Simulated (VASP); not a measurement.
# HO (P4_12_12) in VASP: electric field gradients with r2SCAN

Aim: the electric field gradients of HO with r2SCAN.

Program: VASP 6.6.1. These are calculated values, not measurements. Logs are shortened: lines on timing, memory, paths and dates and some standing lists are left out, and cuts for length are marked.

### 1 The cell of the first run

It takes space group P4_12_12 (No. 92, tetragonal). The conventional cell has a = 4.060 Å, b = 4.060 Å, c = 8.000 Å, α = 90.00°, β = 90.00°, γ = 90.00°. H (site symmetry 1) has 1 O at 1.01 Å within 1.4 Å. Within 1.4 Å of O (site symmetry 1) lie 1 H at 1.01 Å.

### 2 Electric field gradients, r2SCAN

POSCAR

```
HO
1.0
    4.0600000000      0.0000000000      0.0000000000
    0.0000000000      4.0600000000      0.0000000000
    0.0000000000      0.0000000000      8.0000000000
H O
8 8
Direct
    0.9314547017      0.3090286492      0.1313115173
    0.1909713508      0.4314547017      0.3813115173
    0.0685452983      0.6909713508      0.6313115173
    0.8090286492      0.5685452983      0.8813115173
    0.4314547017      0.1909713508      0.6186884827
    0.6909713508      0.0685452983      0.3686884827
    0.5685452983      0.8090286492      0.1186884827
    0.3090286492      0.9314547017      0.8686884827
    0.0530220191      0.1890944851      0.2223702164
    0.3109055149      0.5530220191      0.4723702164
    0.9469779809      0.8109055149      0.7223702164
    0.6890944851      0.4469779809      0.9723702164
    0.5530220191      0.3109055149      0.5276297836
    0.8109055149      0.9469779809      0.2776297836
    0.4469779809      0.6890944851      0.0276297836
    0.1890944851      0.0530220191      0.7776297836
```

INCAR.step1

```
SYSTEM = HO
PREC = Accurate
ENCUT = 520
ISMEAR = -1
SIGMA = 0.05
LREAL = Auto
LASPH = .True.
NELM = 100
NBANDS = 42
GGA = PE
ALGO = Normal
EDIFF = 1E-4
LWAVE = .True.
LCHARG = .False.
```

INCAR.step2

```
SYSTEM = HO
PREC = Accurate
ENCUT = 520
EDIFF = 1E-8
ISMEAR = -1
SIGMA = 0.05
LREAL = Auto
LASPH = .True.
NELM = 100
ALGO = Normal
ISIF = 2
LWAVE = .False.
LCHARG = .False.
METAGGA = R2SCAN
LMIXTAU = .True.
LEFG = .True.
NBANDS = 42
ISTART = 1
```

KPOINTS

```
regular mesh
0
Gamma
  8 8 4
  0 0 0
```

Potentials or basis: VASP PAW PBE potentials, release 64 (H, O).

The run is started by

```bash
cat potpaw_PBE.64/H/POTCAR potpaw_PBE.64/O/POTCAR > POTCAR
cp INCAR.step1 INCAR
mpirun -np 1 vasp_std > vasp.out
cp INCAR.step2 INCAR
mpirun -np 1 vasp_std > vasp.out
```

OUTCAR:

```text
SYSTEM = HO
   PREC = Accurate
   ENCUT = 520
   EDIFF = 1E-8
   ISMEAR = -1
   LREAL = Auto
   LASPH = .True.
   NELM = 100
   ISIF = 2
   METAGGA = R2SCAN
   ISTART = 1

 ion  position               nearest neighbor table
   1  0.931  0.309  0.131-   9 1.01
   2  0.191  0.431  0.381-  10 1.01
   3  0.069  0.691  0.631-  11 1.01
   4  0.809  0.569  0.881-  12 1.01
   5  0.431  0.191  0.619-  13 1.01
   6  0.691  0.069  0.369-  14 1.01
   7  0.569  0.809  0.119-  15 1.01
   8  0.309  0.931  0.869-  16 1.01
   9  0.053  0.189  0.222-   1 1.01  14 1.46
  10  0.311  0.553  0.472-   2 1.01  13 1.46
  11  0.947  0.811  0.722-   3 1.01  16 1.46
  12  0.689  0.447  0.972-   4 1.01  15 1.46
  13  0.553  0.311  0.528-   5 1.01  10 1.46
  14  0.811  0.947  0.278-   6 1.01   9 1.46
  15  0.447  0.689  0.028-   7 1.01  12 1.46
  16  0.189  0.053  0.778-   8 1.01  11 1.46

  LATTYP: Found a simple tetragonal cell.
 ALAT       =     4.0600000000
 C/A-ratio  =     1.9704433498

  Lattice vectors:

 A1 = (   4.0600000000,   0.0000000000,   0.0000000000)
 A2 = (   0.0000000000,   4.0600000000,   0.0000000000)
 A3 = (   0.0000000000,   0.0000000000,   8.0000000000)

Analysis of symmetry for initial positions (statically):
=====================================================================
 Subroutine PRICEL returns:
 Original cell was already a primitive cell.

 Routine SETGRP: Setting up the symmetry group for a
 simple tetragonal supercell.

 Subroutine GETGRP returns: Found  8 space group operations
 (whereof  2 operations were pure point group operations)
 out of a pool of 16 trial point group operations.

The static configuration has the point symmetry C_2 .
 The point group associated with its full space group is D_4 .

Analysis of symmetry for dynamics (positions and initial velocities):
=====================================================================
 Subroutine PRICEL returns:
 Original cell was already a primitive cell.

 Routine SETGRP: Setting up the symmetry group for a
 simple tetragonal supercell.
[... 1218 lines left out ...]
     40      10.6528      0.00000

 [... further k-points ...]

 [bands above 40 left out]

------------------------ aborting loop because EDIFF is reached ----------------------------------------

  FORCE on cell =-STRESS in cart. coord.  units (eV):
  Direction    XX          YY          ZZ          XY          YZ          ZX
  --------------------------------------------------------------------------------------
  -------------------------------------------------------------------------------------
  Total       -1.7858303     -1.7858303     -3.2620392      0.0000000     -0.0000000      0.0000000
  in kB      -21.6974512    -21.6974512    -39.6330694      0.0000000     -0.0000000      0.0000000
  external PRESSURE =     -27.6759906 kB  Pullay stress =       0.0000000 kB

 VOLUME and BASIS-vectors are now :
 -----------------------------------------------------------------------------
  energy-cutoff  :      520.00
  volume of cell :      131.87
      direct lattice vectors                 reciprocal lattice vectors
     4.060000000  0.000000000  0.000000000     0.246305419  0.000000000  0.000000000
     0.000000000  4.060000000  0.000000000     0.000000000  0.246305419  0.000000000
     0.000000000  0.000000000  8.000000000     0.000000000  0.000000000  0.125000000

 POSITION                                       TOTAL-FORCE (eV/Angst)
 -----------------------------------------------------------------------------------
      3.78171      1.25466      1.05049         0.171703     -0.148179      0.189999
      0.77534      1.75171      3.05049         0.148179      0.171703      0.189999
      0.27829      2.80534      5.05049        -0.171703      0.148179      0.189999
      3.28466      2.30829      7.05049        -0.148179     -0.171703      0.189999
      1.75171      0.77534      4.94951         0.171703      0.148179     -0.189999
      2.80534      0.27829      2.94951         0.148179     -0.171703     -0.189999
[... 8 lines left out ...]
      1.81473      2.79772      0.22104         0.151648      0.163624      0.190300
      0.76772      0.21527      6.22104         0.163624     -0.151648      0.190300
 -----------------------------------------------------------------------------------
    total drift:                               -0.000000      0.000000      0.000000

  FREE ENERGIE OF THE ION-ELECTRON SYSTEM (eV)
  ---------------------------------------------------
  free  energy   TOTEN  =       -83.6850521574 eV

  energy  without entropy=      -83.6850521574  energy(sigma->0) =      -83.68505216

 Electric field gradients (V/A^2)
---------------------------------------------------------------------
 ion       V_xx      V_yy      V_zz      V_xy      V_xz      V_yz
---------------------------------------------------------------------
   1      -2.469    -3.730     6.198    -7.161    14.066   -15.926
   2      -3.730    -2.469     6.198     7.161    15.926    14.066
   3      -2.469    -3.730     6.198    -7.161   -14.066    15.926
   4      -3.730    -2.469     6.198     7.161   -15.926   -14.066
   5      -2.469    -3.730     6.198     7.161   -14.066   -15.926
   6      -3.730    -2.469     6.198    -7.161   -15.926    14.066
[... 8 lines left out ...]
  15      41.596    33.672   -75.267  -191.232   -25.871   173.298
  16      33.672    41.596   -75.267   191.232   173.298    25.871
---------------------------------------------------------------------

 Electric field gradients after diagonalization (V/A^2)
 (convention: |V_zz| > |V_xx| > |V_yy|)
----------------------------------------------------------------------
 ion       V_xx      V_yy      V_zz     asymmetry (V_yy - V_xx)/ V_zz
----------------------------------------------------------------------
   1     -16.407    -9.965    26.373       0.244
   2     -16.407    -9.965    26.373       0.244
   3     -16.407    -9.965    26.373       0.244
   4     -16.407    -9.965    26.373       0.244
   5     -16.407    -9.965    26.373       0.244
   6     -16.407    -9.965    26.373       0.244
[... 8 lines left out ...]
  15    -242.470   -44.422   286.892       0.690
  16    -242.470   -44.422   286.892       0.690
----------------------------------------------------------------------

           NMR quadrupolar parameters

 Cq : quadrupolar parameter    Cq=e*Q*V_zz/h
 eta: asymmetry parameters     (V_yy - V_xx)/ V_zz
 Q  : nuclear electric quadrupole moment in mb (millibarn)
----------------------------------------------------------------------
 ion       Cq(MHz)       eta       Q (mb)
----------------------------------------------------------------------
   1       0.064       0.244       1.000
   2       0.064       0.244       1.000
   3       0.064       0.244       1.000
   4       0.064       0.244       1.000
   5       0.064       0.244       1.000
   6       0.064       0.244       1.000
[... 8 lines left out ...]
  15       0.694       0.690       1.000
  16       0.694       0.690       1.000
----------------------------------------------------------------------
```

OSZICAR.step1:

```text
N       E                     dE             d eps       ncg     rms          rms(c)
DAV:   1     0.321882677010E+03    0.32188E+03   -0.29878E+04  3788   0.124E+03
DAV:   2    -0.557126323275E+02   -0.37760E+03   -0.36510E+03  4772   0.292E+02
DAV:   3    -0.792196452682E+02   -0.23507E+02   -0.23312E+02  4740   0.756E+01
DAV:   4    -0.794439560658E+02   -0.22431E+00   -0.22401E+00  4802   0.803E+00
DAV:   5    -0.794462311479E+02   -0.22751E-02   -0.22734E-02  4584   0.773E-01    0.168E+01
DAV:   6    -0.756652012147E+02    0.37810E+01   -0.67225E+00  4572   0.132E+01    0.820E+00
DAV:   7    -0.752128544814E+02    0.45235E+00   -0.12222E+00  4628   0.582E+00    0.321E+00
DAV:   8    -0.751981522389E+02    0.14702E-01   -0.17484E-01  4246   0.268E+00    0.420E-01
DAV:   9    -0.751994886851E+02   -0.13364E-02   -0.27201E-02  4604   0.842E-01    0.230E-01
DAV:  10    -0.751996685399E+02   -0.17985E-03   -0.25221E-03  4114   0.285E-01    0.456E-02
DAV:  11    -0.751998216895E+02   -0.15315E-03   -0.18206E-04  3306   0.838E-02    0.212E-02
DAV:  12    -0.751998433441E+02   -0.21655E-04   -0.34405E-05  2798   0.354E-02
   1 F= -.75199843E+02 E0= -.75199843E+02  d E =-.126376E-10
```

Wall time 7.2 min (1 thread of Intel Xeon 6975P-C (Granite Rapids), shared host); peak memory 0.31 GiB.

What came out:

```
Free energy            : -83.6851 eV
Pressure               : -2.8 GPa
Largest force          : 0.296 eV/Å
Band gap on the k mesh : 5.26 eV, direct
```

Forces on the atoms (eV/Å):
```
H    0.172 -0.148  0.190
H    0.148  0.172  0.190
H   -0.172  0.148  0.190
H   -0.148 -0.172  0.190
H    0.172  0.148 -0.190
H    0.148 -0.172 -0.190
H   -0.172 -0.148 -0.190
H   -0.148  0.172 -0.190
O   -0.152  0.164 -0.190
O   -0.164 -0.152 -0.190
O    0.152 -0.164 -0.190
O    0.164  0.152 -0.190
O   -0.152 -0.164  0.190
O   -0.164  0.152  0.190
O    0.152  0.164  0.190
O    0.164 -0.152  0.190
```

Stress tensor (GPa, compression positive):
```
-2.17  0.00  0.00
 0.00 -2.17  0.00
 0.00  0.00 -3.96
```

Levels at points of the mesh, in eV from the valence-band top:
| k point | band 25 | band 26 | band 27 | band 28 | band 29 | band 30 | band 31 | band 32 |
| --- | --- | --- | --- | --- | --- | --- | --- | --- |
| (0.00, 0.00, 0.00) | -0.37 | -0.37 | -0.36 | -0.05 | 5.82 | 5.82 | 5.96 | 6.10 |
| (0.50, 0.00, 0.00) | -0.76 | -0.76 | -0.02 | -0.02 | 5.38 | 5.38 | 6.00 | 6.00 |
| (0.50, 0.50, 0.00) | -0.28 | -0.28 | -0.24 | -0.24 | 5.80 | 5.80 | 5.84 | 5.84 |
| (0.00, 0.00, 0.50) | -0.48 | -0.48 | -0.12 | -0.12 | 5.84 | 5.84 | 5.99 | 5.99 |
| (0.50, 0.00, 0.50) | -0.74 | -0.74 | -0.05 | -0.05 | 5.44 | 5.44 | 5.94 | 5.94 |
| (0.50, 0.50, 0.50) | -0.29 | -0.29 | -0.29 | -0.29 | 5.82 | 5.82 | 5.82 | 5.82 |

Electric field gradients, principal values (V/Å²):
```csv
atom,least,middle,greatest (by size)
1 H,-9.965,-16.407,26.373
2 H,-9.965,-16.407,26.373
3 H,-9.965,-16.407,26.373
4 H,-9.965,-16.407,26.373
5 H,-9.965,-16.407,26.373
6 H,-9.965,-16.407,26.373
7 H,-9.965,-16.407,26.373
8 H,-9.965,-16.407,26.373
9 O,-44.422,-242.470,286.892
10 O,-44.422,-242.470,286.892
11 O,-44.422,-242.470,286.892
12 O,-44.422,-242.470,286.892
13 O,-44.422,-242.470,286.892
14 O,-44.422,-242.470,286.892
15 O,-44.422,-242.470,286.892
16 O,-44.422,-242.470,286.892
```

Caveat: without QUAD_EFG the Cq values of the log hold for a quadrupole moment of 1 mb, not for the nuclei; the PAW data sets were made with another functional, which shifts forces and pressure a little.
